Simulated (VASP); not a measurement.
# MoS2 in VASP: single point with LDA

Aim: the single point of MoS2 with LDA.

Program: VASP 6.6.1. These are calculated values, not measurements. Logs are shortened: lines on timing, memory, paths and dates and some standing lists are left out, and cuts for length are marked.

## Step 1: The cell of the first run

The cell holds a sheet with vacuum, 3 atoms: a = 3.120 Å, b = 3.120 Å, c = 30.040 Å, α = 90.00°, β = 90.00°, γ = 120.00°.

## Step 2: Single point, LDA

INCAR

```
SYSTEM = MoS2
  PREC = Accurate
  ENCUT = 400
  EDIFF = 1E-6
  ISMEAR = 0
  SIGMA = 0.03
  LREAL = .False.
  LASPH = .True.
  NELM = 120
  ALGO = Normal
  ISIF = 2
  LWAVE = .False.
  LCHARG = .True.
  LDIPOL = .True.
  IDIPOL = 3
  DIPOL = 0.5 0.5 0.285
  GGA = CA
  LELF = .True.
  LVHAR = .True.
  LVACPOTAV = .True.
  NBANDS = 20
  GGA_COMPAT = .False.
  NELMDL = -8
```

KPOINTS

```
regular mesh
0
Gamma
  12 12 1
  0 0 0
```

POSCAR

```
MoS2
1.0
    3.1200744058      0.0000000000      0.0000000000
   -1.5600372029      2.7020636971      0.0000000000
    0.0000000000      0.0000000000     30.0399999981
S Mo
2 1
Direct
    0.6666666667      0.3333333333      0.2332572921
    0.6666666667      0.3333333333      0.3366494988
    0.3333333333      0.6666666667      0.2849533955
```

Potentials or basis: VASP PAW LDA potentials, release 64 (S, Mo_sv).

The run is started by

```bash
$ cat potpaw_LDA.64/S/POTCAR potpaw_LDA.64/Mo_sv/POTCAR > POTCAR
$ mpirun -np 1 vasp_std > vasp.out
```

OUTCAR:

```text
SYSTEM = MoS2
   PREC = Accurate
   ENCUT = 400
   EDIFF = 1E-6
   ISMEAR = 0
   LREAL = .False.
   LASPH = .True.
   NELM = 120
   ISIF = 2
   GGA = CA
   NELMDL = -8

 ion  position               nearest neighbor table
   1  0.667  0.333  0.233-   3 2.38   3 2.38   3 2.38
   2  0.667  0.333  0.337-   3 2.38   3 2.38   3 2.38
   3  0.333  0.667  0.285-   2 2.38   2 2.38   2 2.38   1 2.38   1 2.38   1 2.38

  LATTYP: Found a hexagonal cell.
 ALAT       =     3.1200744058
 C/A-ratio  =     9.6279755195

  Lattice vectors:

 A1 = (   3.1200744058,   0.0000000000,   0.0000000000)
 A2 = (  -1.5600372029,   2.7020636971,   0.0000000000)
 A3 = (   0.0000000000,   0.0000000000,  30.0399999981)

Analysis of symmetry for initial positions (statically):
=====================================================================
 Subroutine PRICEL returns:
 Original cell was already a primitive cell.

 Routine SETGRP: Setting up the symmetry group for a
 hexagonal supercell.

 Subroutine GETGRP returns: Found 12 space group operations
 (whereof  6 operations were pure point group operations)
 out of a pool of 24 trial point group operations.

The static configuration has the point symmetry C_3v.
 The point group associated with its full space group is D_3h.

Analysis of symmetry for dynamics (positions and initial velocities):
=====================================================================
 Subroutine PRICEL returns:
 Original cell was already a primitive cell.

 Routine SETGRP: Setting up the symmetry group for a
 hexagonal supercell.

 Subroutine GETGRP returns: Found 12 space group operations
 (whereof  6 operations were pure point group operations)
 out of a pool of 24 trial point group operations.

The dynamic configuration has the point symmetry C_3v.
 The point group associated with its full space group is D_3h.

 Subroutine INISYM returns: Found 12 space group operations
 (whereof  6 operations are pure point group operations),
 and found     1 'primitive' translations

----------------------------------------------------------------------------------------

                                     Primitive cell

  volume of cell :     253.2564

  direct lattice vectors                    reciprocal lattice vectors
     3.120074406  0.000000000  0.000000000     0.320505177  0.185043750  0.000000000
    -1.560037203  2.702063697  0.000000000     0.000000000  0.370087501  0.000000000
     0.000000000  0.000000000 30.039999998     0.000000000  0.000000000  0.033288948

  length of vectors
     3.120074406  3.120074406 30.039999998     0.370087501  0.370087501  0.033288948

  position of ions in fractional coordinates (direct lattice)
     0.666666667  0.333333333  0.233257292
     0.666666667  0.333333333  0.336649499
     0.333333333  0.666666667  0.284953395

  ion indices of the primitive-cell ions
   primitive index   ion index
                 1           1
                 2           2
                 3           3

----------------------------------------------------------------------------------------

 KPOINTS: regular mesh

Automatic generation of k-mesh.
 Grid dimensions read from file:
 generate k-points for:   12   12    1

 Generating k-lattice:

  Cartesian coordinates                     Fractional coordinates (reciprocal lattice)
     0.026708765  0.015420313  0.000000000     0.083333333  0.000000000  0.000000000
     0.000000000  0.030840625  0.000000000     0.000000000  0.083333333  0.000000000
     0.000000000  0.000000000  0.033288948     0.000000000  0.000000000  1.000000000

  Length of vectors
     0.030840625  0.030840625  0.033288948

  Shift w.r.t. Gamma in fractional coordinates (k-lattice)
     0.000000000  0.000000000  0.000000000

 Subroutine IBZKPT returns following result:
 ===========================================

 Found     19 irreducible k-points:

 Following reciprocal coordinates:
            Coordinates               Weight
  0.000000  0.000000  0.000000      1.000000
  0.083333  0.000000  0.000000      6.000000
  0.166667  0.000000  0.000000      6.000000
  0.250000  0.000000  0.000000      6.000000
  0.333333  0.000000  0.000000      6.000000
  0.416667  0.000000  0.000000      6.000000
[... 11 lines left out ...]
  0.333333  0.250000  0.000000     12.000000
  0.333333  0.333333  0.000000      2.000000
   k-points           NKPTS =     19   k-points in BZ     NKDIM =     19   number of bands    NBANDS=     20
   number of dos      NEDOS =    301   number of ions     NIONS =      3
   total plane-waves  NPLWV =  78400
   dimension x,y,z NGX =    20 NGY =   20 NGZ =  196
   dimension x,y,z NGXF=    40 NGYF=   40 NGZF=  392
   ions per type =               2   1
   NGX,Y,Z   is equivalent  to a cutoff of  10.66, 10.66, 10.85 a.u.
   NGXF,Y,Z  is equivalent  to a cutoff of  21.31, 21.31, 21.69 a.u.
 SYSTEM =  MoS2
   PREC   = accura    normal or accurate (medium, high low for compatibility)
   ISTART =      0    job   : 0-new  1-cont  2-samecut
   ICHARG =      2    charge: 1-file 2-atom 10-const
   ISPIN  =      1    spin polarized calculation?
   LNONCOLLINEAR =      F non collinear calculations
   LSORBIT =      F    spin-orbit coupling
   LASPH  =      T    aspherical Exc in radial PAW
   ENCUT  =  400.0 eV  29.40 Ry    5.42 a.u.   5.09  5.09 48.99*2*pi/ulx,y,z
   NELM   =    120;   NELMIN=  2; NELMDL= -8     # of ELM steps
   EDIFF  = 0.1E-05   stopping-criterion for ELM
   LREAL  =      F    real-space projection
   EDIFFG = 0.1E-04   stopping-criterion for IOM
   NSW    =      0    number of steps for IOM
   IBRION =     -1    ionic relax: 0-MD 1-quasi-New 2-CG
   NFREE  =      0    steps in history (QN), initial steepest desc. (CG)
   ISIF   =      2    stress and relaxation
   ISYM   =      2    0-nonsym 1-usesym 2-fastsym
   POTIM  = 0.5000    time-step for ionic-motion
   TEBEG  =    0.0;   TEEND  =   0.0 temperature during run
   PSTRESS=    0.0 pullay stress
   NELECT =      26.0000    total number of electrons
   NUPDOWN=      -1.0000    fix difference up-down
   EMIN   =  10.00;   EMAX   =-10.00  energy-range for DOS
   EFERMI =   0.00;   METHOD = LEGACY
   ISMEAR =     0;   SIGMA  =   0.03  broadening in eV -4-tet -1-fermi 0-gaus
   EFERMI_NEDOS =   21; number of points for ismear=-14 and -15
   IALGO  =     38    algorithm
   IMIX   =      4    mixing-type and parameters
     AMIX     =   0.40;   BMIX     =  1.00
     AMIX_MAG =   1.60;   BMIX_MAG =  1.00
  volume/ion in A,a.u.               =      84.42       569.69
  Fermi-wavevector in a.u.,A,eV,Ry     =   0.766559  1.448587  7.994964  0.587613
  Thomas-Fermi vector in A             =   1.866925
   LORBIT       =      0    0 simple, 1 ext, 2 COOP (PROOUT), +10 PAW based schemes
   GGA     = CA    functional components
   LHFCALC =     F    Hartree Fock is set to
   AEXX    =    0.0000 exact exchange contribution
   IVDW    =     0    specifies the selected vdW correction
   LEPSILON=     F    determine dielectric tensor
   LRPA    =     F    only Hartree local field effects (RPA)
 non-spin polarized calculation
 Gauss-broadening in eV      SIGMA  =   0.03
  energy-cutoff  :      400.00
  volume of cell :      253.26
 maximum number of plane-waves:      4641
   NGX = 11   NGY = 11   NGZ = 97

 dipolmoment           0.000000      0.000000     -0.000007 electrons x Angstroem

 number of electron      26.0000001 magnetization

 dipolmoment           0.000000      0.000000      0.000005 electrons x Angstroem

 Free energy of the ion-electron system (eV)
  ---------------------------------------------------
  ext. energy  EPLUGINS =         0.00000000
  ---------------------------------------------------
  free energy    TOTEN  =       -24.36509317 eV

  energy without entropy =      -24.36509317  energy(sigma->0) =      -24.36509317

 E-fermi :  -3.3118     XC(G=0):  -2.6640

 val. band max:       -3.4460365322   @ k =   0.3333   0.3333   0.0000
 cond. band min:      -1.5770194627   @ k =   0.3333   0.3333   0.0000
 fundamental gap:      1.8690170695
 Fermi energy:        -3.3118365635

 k-point     1 :       0.0000    0.0000    0.0000
  band No.  band energies     occupation
      1     -63.8480      2.00000
      2     -38.2473      2.00000
      3     -37.9501      2.00000
      4     -37.9501      2.00000
      5     -17.6856      2.00000
      6     -16.2896      2.00000
[... 12 lines left out ...]
     19       2.3193      0.00000
     20       2.7489      0.00000

 k-point     2 :       0.0833    0.0000    0.0000
  band No.  band energies     occupation
      1     -63.8446      2.00000
      2     -38.2409      2.00000
      3     -37.9824      2.00000
      4     -37.9574      2.00000
      5     -17.5724      2.00000
      6     -16.2444      2.00000
[... 12 lines left out ...]
     19       2.4598      0.00000
     20       2.9018      0.00000

 k-point     3 :       0.1667    0.0000    0.0000
  band No.  band energies     occupation
      1     -63.8353      2.00000
      2     -38.2233      2.00000
      3     -38.0703      2.00000
      4     -37.9773      2.00000
      5     -17.2500      2.00000
      6     -16.1159      2.00000
[... 12 lines left out ...]
     19       2.8680      0.00000
     20       3.3315      0.00000

 k-point     4 :       0.2500    0.0000    0.0000
  band No.  band energies     occupation
      1     -63.8226      2.00000
      2     -38.1991      2.00000
      3     -38.1887      2.00000
      4     -38.0043      2.00000
      5     -16.7710      2.00000
      6     -15.9266      2.00000
[... 12 lines left out ...]
     19       3.4914      0.00000
     20       4.0331      0.00000

 k-point     5 :       0.3333    0.0000    0.0000
  band No.  band energies     occupation
      1     -63.8099      2.00000
      2     -38.3049      2.00000
      3     -38.1749      2.00000
      4     -38.0312      2.00000
      5     -16.2289      2.00000
      6     -15.7177      2.00000
[... 12 lines left out ...]
     19       4.0984      0.00000
     20       4.6055      0.00000

 k-point     6 :       0.4167    0.0000    0.0000
  band No.  band energies     occupation
      1     -63.8005      2.00000
      2     -38.3886      2.00000
      3     -38.1571      2.00000
      4     -38.0508      2.00000
      5     -15.7716      2.00000
      6     -15.5490      2.00000
[... 12 lines left out ...]
     19       4.3226      0.00000
     20       4.6293      0.00000

 k-point     7 :       0.5000    0.0000    0.0000
  band No.  band energies     occupation
      1     -63.7971      2.00000
      2     -38.4191      2.00000
      3     -38.1505      2.00000
      4     -38.0580      2.00000
      5     -15.5859      2.00000
      6     -15.4832      2.00000
[... 12 lines left out ...]
     19       4.4581      0.00000
     20       4.9378      0.00000
[... 162 lines left out ...]
 k-point    15 :       0.3333    0.1667    0.0000
  band No.  band energies     occupation
      1     -63.7971      2.00000
      2     -38.3607      2.00000
      3     -38.1506      2.00000
      4     -38.1194      2.00000
      5     -15.6101      2.00000
      6     -15.4607      2.00000
[... 12 lines left out ...]
     19       5.2620      0.00000
     20       5.3352      0.00000

 k-point    16 :       0.4167    0.1667    0.0000
  band No.  band energies     occupation
      1     -63.7941      2.00000
      2     -38.3809      2.00000
      3     -38.1450      2.00000
      4     -38.1321      2.00000
      5     -15.4472      2.00000
      6     -15.3966      2.00000
[... 12 lines left out ...]
     19       5.7930      0.00000
     20       5.8696      0.00000

 k-point    17 :       0.2500    0.2500    0.0000
  band No.  band energies     occupation
      1     -63.7971      2.00000
      2     -38.3331      2.00000
      3     -38.1507      2.00000
      4     -38.1481      2.00000
      5     -15.6180      2.00000
      6     -15.4531      2.00000
[... 12 lines left out ...]
     19       5.0704      0.00000
     20       5.3035      0.00000

 k-point    18 :       0.3333    0.2500    0.0000
  band No.  band energies     occupation
      1     -63.7924      2.00000
      2     -38.3388      2.00000
      3     -38.1949      2.00000
      4     -38.1418      2.00000
      5     -15.3671      2.00000
      6     -15.3431      2.00000
[... 12 lines left out ...]
     19       4.8791      0.00000
     20       5.8814      0.00000

 k-point    19 :       0.3333    0.3333    0.0000
  band No.  band energies     occupation
      1     -63.7907      2.00000
      2     -38.3037      2.00000
      3     -38.2499      2.00000
      4     -38.1386      2.00000
      5     -15.2959      2.00000
      6     -15.2764      2.00000
[... 12 lines left out ...]
     19       4.1682      0.00000
     20       6.1495      0.00000

------------------------ aborting loop because EDIFF is reached ----------------------------------------

  FORCE on cell =-STRESS in cart. coord.  units (eV):
  Direction    XX          YY          ZZ          XY          YZ          ZX
  --------------------------------------------------------------------------------------
  -------------------------------------------------------------------------------------
  Total       -0.0276832     -0.0276832     -0.0536705      0.0000000      0.0000000      0.0000000
  in kB       -0.1751321     -0.1751321     -0.3395361      0.0000000      0.0000000      0.0000000
  external PRESSURE =      -0.2299334 kB  Pullay stress =       0.0000000 kB

 VOLUME and BASIS-vectors are now :
 -----------------------------------------------------------------------------
  energy-cutoff  :      400.00
  volume of cell :      253.26
      direct lattice vectors                 reciprocal lattice vectors
     3.120074406  0.000000000  0.000000000     0.320505177  0.185043750  0.000000000
    -1.560037203  2.702063697  0.000000000     0.000000000  0.370087501  0.000000000
     0.000000000  0.000000000 30.039999998     0.000000000  0.000000000  0.033288948

 POSITION                                       TOTAL-FORCE (eV/Angst)
 -----------------------------------------------------------------------------------
      1.56004      0.90069      7.00705         0.000000      0.000000     -0.013560
      1.56004      0.90069     10.11295         0.000000      0.000000      0.013560
     -0.00000      1.80138      8.56000        -0.000000     -0.000000     -0.000000
 -----------------------------------------------------------------------------------
    total drift:                                0.000001     -0.000000      0.000070

  FREE ENERGIE OF THE ION-ELECTRON SYSTEM (eV)
  ---------------------------------------------------
  free  energy   TOTEN  =       -24.3650931721 eV

  energy  without entropy=      -24.3650931721  energy(sigma->0) =      -24.36509317

 vacuum level on the upper side and lower side of the slab         2.709         2.709
```

Run time: 69 s. Hardware: 1 thread of Intel Xeon 8481C, shared host; peak memory 0.24 GiB.

What came out:

```
Free energy            : -24.3651 eV
Largest force          : 0.014 eV/Å
Band gap on the k mesh : 1.87 eV
```

Forces in eV/Å, atoms in the order of the input:
```
S    0.000  0.000 -0.014
S    0.000  0.000  0.014
Mo   0.000  0.000  0.000
```

Levels at points of the mesh, in eV from the valence-band top:
| k point | band 9 | band 10 | band 11 | band 12 | band 13 | band 14 | band 15 | band 16 | band 17 | band 18 |
| --- | --- | --- | --- | --- | --- | --- | --- | --- | --- | --- |
| (0.00, 0.00, 0.00) | -2.63 | -1.89 | -1.45 | -1.45 | -0.11 | 2.96 | 2.96 | 3.25 | 3.25 | 5.62 |
| (0.50, 0.00, 0.00) | -4.20 | -3.23 | -1.92 | -0.83 | -0.63 | 2.48 | 2.98 | 3.99 | 4.58 | 6.23 |
